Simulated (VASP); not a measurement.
# GaCuSe2 in VASP: further runs

Runs on GaCuSe2. Level: PBE. Tasks: single point.

Program: VASP 6.6.1. These are calculated values, not measurements. Logs are shortened: lines on timing, memory, paths and dates and some standing lists are left out, and cuts for length are marked.

### 1 The cell of the first run

The structure is tetragonal, space group P4/mmm (No. 123). The conventional cell has a = 3.799 Å, b = 3.799 Å, c = 5.301 Å, α = 90.00°, β = 90.00°, γ = 90.00°. Within 3.5 Å of Se (site symmetry 4/mmm) lie 2 Ga at 2.65 Å and 4 Cu at 2.69 Å. Within 3.5 Å of Se (site symmetry 4/mmm) lie 2 Cu at 2.65 Å and 4 Ga at 2.69 Å. Ga (site symmetry 4/mmm) has 6 Se at 2.65 to 2.69 Å within 3.5 Å. Within 3.5 Å of Cu (site symmetry 4/mmm) lie 6 Se at 2.65 to 2.69 Å.

### 2 Single point, PBE

INCAR

```
SYSTEM = GaCuSe2
PREC = Accurate ; ENCUT = 520
EDIFF = 1E-6 ; ISMEAR = -1
SIGMA = 0.05 ; LREAL = .False.
LASPH = .True. ; NELM = 100
ALGO = Normal ; ISIF = 2
LWAVE = .False. ; LCHARG = .False.
GGA = PE ; NBANDS = 26
```

KPOINTS

```
regular mesh
0
Gamma
  7 7 5
  0 0 0
```

POSCAR

```
GaCuSe2
1.0
    3.7994128609      0.0000000000      0.0000000000
    0.0000000000      3.7994128609      0.0000000000
    0.0000000000      0.0000000000      5.3007654667
Se Ga Cu
2 1 1
Direct
    0.5000000000      0.5000000000      0.0000000000
    0.0000000000      0.0000000000      0.5000000000
    0.5000000000      0.5000000000      0.5000000000
    0.0000000000      0.0000000000      0.0000000000
```

Potentials or basis: VASP PAW PBE potentials, release 64 (Se, Ga_d, Cu).

Launch:

```console
$ cat potpaw_PBE.64/Se/POTCAR potpaw_PBE.64/Ga_d/POTCAR potpaw_PBE.64/Cu/POTCAR > POTCAR
$ mpirun -np 1 vasp_std > vasp.out
```

OUTCAR:

```text
SYSTEM = GaCuSe2
   PREC = Accurate
   ENCUT = 520
   EDIFF = 1E-6
   ISMEAR = -1
   LREAL = .False.
   LASPH = .True.
   NELM = 100
   ISIF = 2
   GGA = PE

 ion  position               nearest neighbor table
   1  0.500  0.500  0.000-   3 2.65   3 2.65   4 2.69   4 2.69   4 2.69   4 2.69
   2  0.000  0.000  0.500-   4 2.65   4 2.65   3 2.69   3 2.69   3 2.69   3 2.69
   3  0.500  0.500  0.500-   1 2.65   1 2.65   2 2.69   2 2.69   2 2.69   2 2.69
   4  0.000  0.000  0.000-   2 2.65   2 2.65   1 2.69   1 2.69   1 2.69   1 2.69

  LATTYP: Found a simple tetragonal cell.
 ALAT       =     3.7994128609
 C/A-ratio  =     1.3951538463

  Lattice vectors:

 A1 = (   3.7994128609,   0.0000000000,   0.0000000000)
 A2 = (   0.0000000000,   3.7994128609,   0.0000000000)
 A3 = (   0.0000000000,   0.0000000000,   5.3007654667)

Analysis of symmetry for initial positions (statically):
=====================================================================
 Subroutine PRICEL returns:
 Original cell was already a primitive cell.

 Routine SETGRP: Setting up the symmetry group for a
 simple tetragonal supercell.

 Subroutine GETGRP returns: Found 16 space group operations
 (whereof 16 operations were pure point group operations)
 out of a pool of 16 trial point group operations.

The static configuration has the point symmetry D_4h.

Analysis of symmetry for dynamics (positions and initial velocities):
=====================================================================
 Subroutine PRICEL returns:
 Original cell was already a primitive cell.

 Routine SETGRP: Setting up the symmetry group for a
 simple tetragonal supercell.

 Subroutine GETGRP returns: Found 16 space group operations
 (whereof 16 operations were pure point group operations)
 out of a pool of 16 trial point group operations.

The dynamic configuration has the point symmetry D_4h.

 Subroutine INISYM returns: Found 16 space group operations
 (whereof 16 operations are pure point group operations),
 and found     1 'primitive' translations

----------------------------------------------------------------------------------------

                                     Primitive cell

  volume of cell :      76.5194

  direct lattice vectors                    reciprocal lattice vectors
     3.799412861  0.000000000  0.000000000     0.263198562  0.000000000  0.000000000
     0.000000000  3.799412861  0.000000000     0.000000000  0.263198562  0.000000000
     0.000000000  0.000000000  5.300765467     0.000000000  0.000000000  0.188651999

  length of vectors
     3.799412861  3.799412861  5.300765467     0.263198562  0.263198562  0.188651999

  position of ions in fractional coordinates (direct lattice)
     0.500000000  0.500000000  0.000000000
     0.000000000  0.000000000  0.500000000
     0.500000000  0.500000000  0.500000000
     0.000000000  0.000000000  0.000000000

  ion indices of the primitive-cell ions
   primitive index   ion index
                 1           1
                 2           2
                 3           3
                 4           4

----------------------------------------------------------------------------------------

 KPOINTS: regular mesh

Automatic generation of k-mesh.
 Grid dimensions read from file:
 generate k-points for:    7    7    5

 Generating k-lattice:

  Cartesian coordinates                     Fractional coordinates (reciprocal lattice)
     0.037599795  0.000000000  0.000000000     0.142857143  0.000000000  0.000000000
     0.000000000  0.037599795  0.000000000     0.000000000  0.142857143  0.000000000
     0.000000000  0.000000000  0.037730400     0.000000000  0.000000000  0.200000000

  Length of vectors
     0.037599795  0.037599795  0.037730400

  Shift w.r.t. Gamma in fractional coordinates (k-lattice)
     0.000000000  0.000000000  0.000000000

 Subroutine IBZKPT returns following result:
 ===========================================

 Found     30 irreducible k-points:

 Following reciprocal coordinates:
            Coordinates               Weight
  0.000000  0.000000  0.000000      1.000000
  0.142857  0.000000  0.000000      4.000000
  0.285714  0.000000  0.000000      4.000000
  0.428571  0.000000  0.000000      4.000000
  0.142857  0.142857  0.000000      4.000000
  0.285714  0.142857  0.000000      8.000000
[... 16 lines left out ...]
  0.285714  0.000000  0.400000      8.000000
  0.428571  0.000000  0.400000      8.000000
 [... further k-points ...]
   k-points           NKPTS =     30   k-points in BZ     NKDIM =     30   number of bands    NBANDS=     26
   number of dos      NEDOS =    301   number of ions     NIONS =      4
   total plane-waves  NPLWV =  31360
   dimension x,y,z NGX =    28 NGY =   28 NGZ =   40
   dimension x,y,z NGXF=    56 NGYF=   56 NGZF=   80
   ions per type =               2   1   1
   NGX,Y,Z   is equivalent  to a cutoff of  12.25, 12.25, 12.55 a.u.
   NGXF,Y,Z  is equivalent  to a cutoff of  24.50, 24.50, 25.09 a.u.
 SYSTEM =  GaCuSe2
   PREC   = accura    normal or accurate (medium, high low for compatibility)
   ISTART =      0    job   : 0-new  1-cont  2-samecut
   ICHARG =      2    charge: 1-file 2-atom 10-const
   ISPIN  =      1    spin polarized calculation?
   LNONCOLLINEAR =      F non collinear calculations
   LSORBIT =      F    spin-orbit coupling
   LASPH  =      T    aspherical Exc in radial PAW
   ENCUT  =  520.0 eV  38.22 Ry    6.18 a.u.   7.06  7.06  9.86*2*pi/ulx,y,z
   NELM   =    100;   NELMIN=  2; NELMDL= -5     # of ELM steps
   EDIFF  = 0.1E-05   stopping-criterion for ELM
   LREAL  =      F    real-space projection
   EDIFFG = 0.1E-04   stopping-criterion for IOM
   NSW    =      0    number of steps for IOM
   IBRION =     -1    ionic relax: 0-MD 1-quasi-New 2-CG
   NFREE  =      0    steps in history (QN), initial steepest desc. (CG)
   ISIF   =      2    stress and relaxation
   ISYM   =      2    0-nonsym 1-usesym 2-fastsym
   POTIM  = 0.5000    time-step for ionic-motion
   TEBEG  =    0.0;   TEEND  =   0.0 temperature during run
   PSTRESS=    0.0 pullay stress
   NELECT =      36.0000    total number of electrons
   NUPDOWN=      -1.0000    fix difference up-down
   EMIN   =  10.00;   EMAX   =-10.00  energy-range for DOS
   EFERMI =   0.00;   METHOD = LEGACY
   ISMEAR =    -1;   SIGMA  =   0.05  broadening in eV -4-tet -1-fermi 0-gaus
   EFERMI_NEDOS =   21; number of points for ismear=-14 and -15
   IALGO  =     38    algorithm
   IMIX   =      4    mixing-type and parameters
     AMIX     =   0.40;   BMIX     =  1.00
     AMIX_MAG =   1.60;   BMIX_MAG =  1.00
  volume/ion in A,a.u.               =      19.13       129.09
  Fermi-wavevector in a.u.,A,eV,Ry     =   1.273264  2.406120 22.057783  1.621201
  Thomas-Fermi vector in A             =   2.406097
   LORBIT       =      0    0 simple, 1 ext, 2 COOP (PROOUT), +10 PAW based schemes
   GGA     = PE    functional components
   LHFCALC =     F    Hartree Fock is set to
   AEXX    =    0.0000 exact exchange contribution
   IVDW    =     0    specifies the selected vdW correction
   LEPSILON=     F    determine dielectric tensor
   LRPA    =     F    only Hartree local field effects (RPA)
 non-spin polarized calculation
  energy-cutoff  :      520.00
  volume of cell :       76.52
 maximum number of plane-waves:      2073
   NGX = 15   NGY = 15   NGZ = 19

 number of electron      36.0000002 magnetization

 Free energy of the ion-electron system (eV)
  ---------------------------------------------------
  ext. energy  EPLUGINS =         0.00000000
  ---------------------------------------------------
  free energy    TOTEN  =       -14.58674866 eV

  energy without entropy =      -14.57399816  energy(sigma->0) =      -14.58037341

 E-fermi :   5.1534     XC(G=0): -10.5590

 val. band max:        5.1125959674   @ k =   0.2857   0.0000   0.4000
 cond. band min:       5.2374519211   @ k =   0.1429   0.1429   0.2000
 fundamental gap:      0.1248559537
 Fermi energy:         5.1534445867

 k-point     1 :       0.0000    0.0000    0.0000
  band No.  band energies     occupation
      1     -10.1728      2.00000
      2     -10.0033      2.00000
      3      -9.9993      2.00000
      4      -9.9567      2.00000
      5      -9.9567      2.00000
      6      -9.4715      2.00000
[... 18 lines left out ...]
     25      13.0761      0.00000
     26      13.5065      0.00000

 k-point     2 :       0.1429    0.0000    0.0000
  band No.  band energies     occupation
      1     -10.1559      2.00000
      2     -10.0060      2.00000
      3      -9.9989      2.00000
      4      -9.9596      2.00000
      5      -9.9564      2.00000
      6      -9.3373      2.00000
[... 18 lines left out ...]
     25      13.2449      0.00000
     26      14.0304      0.00000

 k-point     3 :       0.2857    0.0000    0.0000
  band No.  band energies     occupation
      1     -10.1242      2.00000
      2     -10.0208      2.00000
      3      -9.9887      2.00000
      4      -9.9661      2.00000
      5      -9.9558      2.00000
      6      -8.9515      2.00000
[... 18 lines left out ...]
     25      13.3228      0.00000
     26      13.7588      0.00000

 k-point     4 :       0.4286    0.0000    0.0000
  band No.  band energies     occupation
      1     -10.1030      2.00000
      2     -10.0326      2.00000
      3      -9.9804      2.00000
      4      -9.9713      2.00000
      5      -9.9553      2.00000
      6      -8.4231      2.00000
[... 18 lines left out ...]
     25      12.0559      0.00000
     26      12.7898      0.00000
[... 496 lines left out ...]
      1     -10.1226      2.00000
      2     -10.0060      2.00000
      3      -9.9987      2.00000
      4      -9.9614      2.00000
      5      -9.9578      2.00000
      6      -8.8392      2.00000
[... 18 lines left out ...]
     25      11.9817      0.00000
     26      13.0053      0.00000

 k-point    23 :       0.2857    0.0000    0.4000
  band No.  band energies     occupation
      1     -10.0740      2.00000
      2     -10.0208      2.00000
      3      -9.9871      2.00000
      4      -9.9685      2.00000
      5      -9.9571      2.00000
      6      -8.5602      2.00000
[... 18 lines left out ...]
     25      12.1460      0.00000
     26      12.8739      0.00000

 k-point    24 :       0.4286    0.0000    0.4000
  band No.  band energies     occupation
      1     -10.0432      2.00000
      2     -10.0326      2.00000
      3      -9.9757      2.00000
      4      -9.9740      2.00000
      5      -9.9566      2.00000
      6      -8.2482      2.00000
[... 18 lines left out ...]
     25      11.0024      0.00000
     26      13.0180      0.00000

 [... further k-points ...]

------------------------ aborting loop because EDIFF is reached ----------------------------------------

  FORCE on cell =-STRESS in cart. coord.  units (eV):
  Direction    XX          YY          ZZ          XY          YZ          ZX
  --------------------------------------------------------------------------------------
  -------------------------------------------------------------------------------------
  Total       -0.4190403     -0.4190403     -0.8213612      0.0000000      0.0000000      0.0000000
  in kB       -8.7739440     -8.7739440    -17.1978130      0.0000000      0.0000000      0.0000000
  external PRESSURE =     -11.5819003 kB  Pullay stress =       0.0000000 kB

 VOLUME and BASIS-vectors are now :
 -----------------------------------------------------------------------------
  energy-cutoff  :      520.00
  volume of cell :       76.52
      direct lattice vectors                 reciprocal lattice vectors
     3.799412861  0.000000000  0.000000000     0.263198562  0.000000000  0.000000000
     0.000000000  3.799412861  0.000000000     0.000000000  0.263198562  0.000000000
     0.000000000  0.000000000  5.300765467     0.000000000  0.000000000  0.188651999

 POSITION                                       TOTAL-FORCE (eV/Angst)
 -----------------------------------------------------------------------------------
      1.89971      1.89971      0.00000         0.000000      0.000000      0.000000
      0.00000      0.00000      2.65038         0.000000      0.000000      0.000000
      1.89971      1.89971      2.65038         0.000000      0.000000      0.000000
      0.00000      0.00000      0.00000         0.000000      0.000000      0.000000
 -----------------------------------------------------------------------------------
    total drift:                                0.000000      0.000000      0.000000

  FREE ENERGIE OF THE ION-ELECTRON SYSTEM (eV)
  ---------------------------------------------------
  free  energy   TOTEN  =       -14.5867486576 eV

  energy  without entropy=      -14.5739981625  energy(sigma->0) =      -14.58037341
```

Wall time 72 s (1 thread of AMD EPYC 7R13 (Zen 3), shared host); peak memory 0.18 GiB.

Results:

| Quantity | Value |
| --- | --- |
| Free energy | -14.5867 eV |
| Pressure | -1.2 GPa |
| Band gap on the k mesh | zero (band 18 reaches 5.52 eV, above the bottom of band 19 at 3.43 eV) |

Stress tensor (GPa, compression positive):
```
-0.88  0.00  0.00
 0.00 -0.88  0.00
 0.00  0.00 -1.72
```

Levels at points of the mesh, in eV from the Fermi level:
| k point | band 16 | band 17 | band 18 | band 19 | band 20 | band 21 |
| --- | --- | --- | --- | --- | --- | --- |
| (0.00, 0.00, 0.00) | -2.17 | -1.22 | -0.99 | -0.99 | 1.15 | 4.18 |

With open d or f shells a metallic result of PBE can be an artefact of self-interaction; +U or a hybrid may open a gap.

### 3 Single point, PBE

This run uses another cell than the first one, of 19.50 Å³/atom, 1.020 times its volume.

INCAR

```
PREC     = Accurate       # precision mode
ENCUT    = 520            # plane-wave cutoff, eV
EDIFF    = 1E-7           # SCF threshold, eV
ISMEAR   = -1             # smearing method
SIGMA    = 0.05           # smearing width, eV
LREAL    = False          # projectors in reciprocal space
LASPH    = True           # aspherical terms in the spheres
NELM     = 80             # most SCF steps
ALGO     = Normal         # electronic algorithm
ISIF     = 2              # what is computed and relaxed
LWAVE    = False          # write WAVECAR
LCHARG   = False          # write CHGCAR
GGA      = PE             # functional
NBANDS   = 26             # bands
```

KPOINTS

```
Automatic mesh
0
Gamma
  7 7 5
```

POSCAR

```
GaCuSe2
1.0
    3.8240850643      0.0000000000      0.0000000000
    0.0000000000      3.8240850643      0.0000000000
    0.0000000000      0.0000000000      5.3351869861
Se Ga Cu
2 1 1
Direct
    0.5000000000      0.5000000000      0.0000000000
    0.0000000000      0.0000000000      0.5000000000
    0.5000000000      0.5000000000      0.5000000000
    0.0000000000      0.0000000000      0.0000000000
```

Potentials or basis: VASP PAW PBE potentials, release 64 (Se, Ga_d, Cu).

Launch:

```console
$ cat potpaw_PBE.64/Se/POTCAR potpaw_PBE.64/Ga_d/POTCAR potpaw_PBE.64/Cu/POTCAR > POTCAR
$ mpirun -np 1 vasp_std > vasp.out
```

Run time: 75 s. Hardware: 1 thread of AMD EPYC 7R13 (Zen 3), shared host; peak memory 0.18 GiB.

It converged, with:

```
Free energy            : -14.5703 eV
Pressure               : -2.4 GPa
Band gap on the k mesh : zero (band 18 reaches 5.29 eV, above the bottom of band 19 at 3.24 eV)
```

Stress tensor (GPa, compression positive):
```
-2.08  0.00  0.00
 0.00 -2.08  0.00
 0.00  0.00 -3.03
```

Levels at points of the mesh, in eV from the Fermi level:
| k point | band 14 | band 15 | band 16 | band 17 | band 18 | band 19 | band 20 | band 21 | band 22 | band 23 |
| --- | --- | --- | --- | --- | --- | --- | --- | --- | --- | --- |
| (0.00, 0.00, 0.00) | -2.24 | -2.24 | -2.13 | -1.19 | -0.96 | -0.96 | 1.09 | 4.24 | 7.66 | 7.66 |

### 4 Single point, PBE

This run uses another cell than the first one, of 19.88 Å³/atom, 1.039 times its volume.

INCAR

```
ALGO     = Normal         # electronic algorithm
EDIFF    = 1E-6           # SCF threshold, eV
ENCUT    = 520            # plane-wave cutoff, eV
GGA      = PE             # functional
ISIF     = 2              # what is computed and relaxed
ISMEAR   = -1             # smearing method
LASPH    = T              # aspherical terms in the spheres
LCHARG   = F              # write CHGCAR
LREAL    = F              # projectors in reciprocal space
LWAVE    = F              # write WAVECAR
NBANDS   = 26             # bands
NELM     = 80             # most SCF steps
PREC     = Accurate       # precision mode
SIGMA    = 0.05           # smearing width, eV
```

KPOINTS

```
k-points
0
Gamma
  7 7 5
```

POSCAR

```
GaCuSe2
1.0
    3.8484429508      0.0000000000      0.0000000000
    0.0000000000      3.8484429508      0.0000000000
    0.0000000000      0.0000000000      5.3691699851
Se Ga Cu
2 1 1
Direct
    0.5000000000      0.5000000000      0.0000000000
    0.0000000000      0.0000000000      0.5000000000
    0.5000000000      0.5000000000      0.5000000000
    0.0000000000      0.0000000000      0.0000000000
```

Launch:

```console
$ cat potpaw_PBE.64/Se/POTCAR potpaw_PBE.64/Ga_d/POTCAR potpaw_PBE.64/Cu/POTCAR > POTCAR
$ mpirun -np 1 vasp_std > vasp.out
```

Wall time 2 min (1 thread of AMD EPYC 7R13 (Zen 3), shared host); peak memory 0.19 GiB.

The run converged. Its results:

- Free energy: -14.5428 eV
- Pressure: -3.5 GPa
- Band gap on the k mesh: zero (band 18 reaches 5.07 eV, above the bottom of band 19 at 3.06 eV)

Stress tensor (GPa, compression positive):
```
-3.17  0.00  0.00
 0.00 -3.17  0.00
 0.00  0.00 -4.23
```

Levels at points of the mesh, in eV from the Fermi level:
| k point | band 14 | band 15 | band 16 | band 17 | band 18 | band 19 | band 20 | band 21 | band 22 | band 23 |
| --- | --- | --- | --- | --- | --- | --- | --- | --- | --- | --- |
| (0.00, 0.00, 0.00) | -2.18 | -2.18 | -2.08 | -1.16 | -0.94 | -0.94 | 1.03 | 4.30 | 7.57 | 7.57 |

### 5 Single point, PBE (atoms moved at random)

INCAR

```
PREC = Accurate ; ENCUT = 520
EDIFF = 1E-7 ; ISMEAR = -1
SIGMA = 0.05 ; LREAL = False
LASPH = True ; NELM = 60
ALGO = Normal ; ISIF = 2
LWAVE = False ; LCHARG = True
GGA = PE ; LELF = True
LVHAR = True ; NBANDS = 26
```

KPOINTS

```
regular mesh
0
Gamma
  7 7 5
```

POSCAR

```
GaCuSe2
1.0
    3.7744160000      0.0000000000      0.0000000000
    0.0000000000      3.7744160000      0.0000000000
    0.0000000000      0.0000000000      5.2658910000
Se Ga Cu
2 1 1
Direct
    0.5079060000      0.5141220000      0.0052260000
    0.0029820000     -0.0037370000      0.4998610000
    0.5060810000      0.5042550000      0.5074520000
    0.0120000000     -0.0104450000      0.0102350000
```

Launch:

```console
$ cat potpaw_PBE.64/Se/POTCAR potpaw_PBE.64/Ga_d/POTCAR potpaw_PBE.64/Cu/POTCAR > POTCAR
$ mpirun -np 1 vasp_std > vasp.out
```

It took 4.4 min on 1 thread of Intel Xeon 6975P-C (Granite Rapids), shared host; peak memory 0.36 GiB.

The run converged. Its results:

| Item | Value |
| --- | --- |
| Free energy | -14.5796 eV |
| Pressure | 0.5 GPa |
| Largest force | 0.163 eV/Å |
| Band gap on the k mesh | zero (band 18 reaches 5.76 eV, above the bottom of band 19 at 3.63 eV) |

Forces on the atoms (eV/Å):
```
Se   0.006 -0.144 -0.024
Se   0.049  0.109  0.111
Ga  -0.020 -0.085  0.013
Cu  -0.035  0.120 -0.100
```

Stress tensor (GPa, compression positive):
```
 0.79 -0.03  0.00
-0.03  0.67  0.03
 0.00  0.03  0.06
```

Levels at points of the mesh, in eV from the Fermi level:
```
           k point  band 14  band 15  band 16  band 17  band 18  band 19  band 20  band 21  band 22  band 23
(0.00, 0.00, 0.00)    -2.38    -2.37    -2.24    -1.23    -0.99    -0.99     1.22     4.10     7.75     7.75
```

Caveat: the cell differs from its parent crystal (atoms moved at random).

### 6 Overview

| cell | gap on the mesh (eV) | pressure (GPa) |
| --- | --- | --- |
| a = 3.799, b = 3.799, c = 5.301 Å, 4 atoms | none | -1.2 |
| a = 3.824, b = 3.824, c = 5.335 Å, 4 atoms | none | -2.4 |
| a = 3.848, b = 3.848, c = 5.369 Å, 4 atoms | none | -3.5 |
| a = 3.774, b = 3.774, c = 5.266 Å, 4 atoms | none | 0.5 |

Alike in all rows: task single point; level PBE; potentials or basis VASP PAW PBE potentials, release 64 (Se, Ga_d, Cu); no spin polarisation; k mesh 7 × 7 × 5; cutoff (eV) 520; smearing fermi-dirac 0.05 eV.

Total energies depend on the potentials used, so only differences within one code and one set of settings carry meaning.
